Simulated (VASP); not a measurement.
Wanted: the native input for a VASP 6.6.1 run.

| Quantity | Value |
| --- | --- |
| Task | single point |
| Functional | PBE |
| Potentials or basis | VASP PAW PBE potentials, release 64 (Sm, F) |
| Cutoff | 800 eV |
| k mesh | 12 × 12 × 14 |
| Occupations | gaussian, width 0.1 eV |
| Spin | no spin polarisation |
| Dipole correction | no |
| Second try | not_converged |
| Further INCAR settings | ALGO = All; EDIFF = 1e-06; NBANDS = 26 |

The structure of Sm2F lies in POSCAR:

```
Sm2F
1.0
    5.1963759906      0.0000000000      0.0000000000
   -2.5981879953      4.5001936155      0.0000000000
    0.0000000000      0.0000000000      3.2860925211
Sm F
2 1
Direct
    0.3333333333      0.6666666667      0.5000000000
    0.6666666667      0.3333333333      0.5000000000
    0.0000000000      0.0000000000      0.5000000000
```

The cell was generated, and may not be a known phase.

The input as run:

INCAR

```
  ALGO = All
  EDIFF = 1E-6
  ENCUT = 800
  GGA = PE
  GGA_COMPAT = False
  ISEARCH = 1
  ISIF = 2
  ISMEAR = 0
  KPAR = 4
  LASPH = True
  LCHARG = True
  LMAXMIX = 6
  LREAL = False
  LVHAR = True
  LWAVE = False
  NBANDS = 26
  NELM = 300
  PREC = Accurate
  SIGMA = 0.1
```

KPOINTS

```
k-points
0
Gamma
  12 12 14
```

Potentials or basis: VASP PAW PBE potentials, release 64 (Sm, F).

Launch:

```sh
$ cat potpaw_PBE.64/Sm/POTCAR potpaw_PBE.64/F/POTCAR > POTCAR
$ mpirun -np 4 vasp_std > vasp.out
```

Results of the run:

```yaml
Pressure: -9.9 GPa
Band_gap_on_the_k_mesh: zero (an odd number of electrons rules out a gap without spin polarisation)
```

Caveat: the stress differs along the axes, from -12 to -5 GPa; spin-orbit coupling is left out, which moves the levels of the heavy elements; the run has no spin polarisation; semilocal functionals describe open f shells poorly, which spoils levels, moments and volumes.

It took 32 min on 4 MPI ranks on AMD EPYC 7R43 64-Core Processor (Zen 3), with other jobs on the host, peak memory 1.2 GiB a rank.
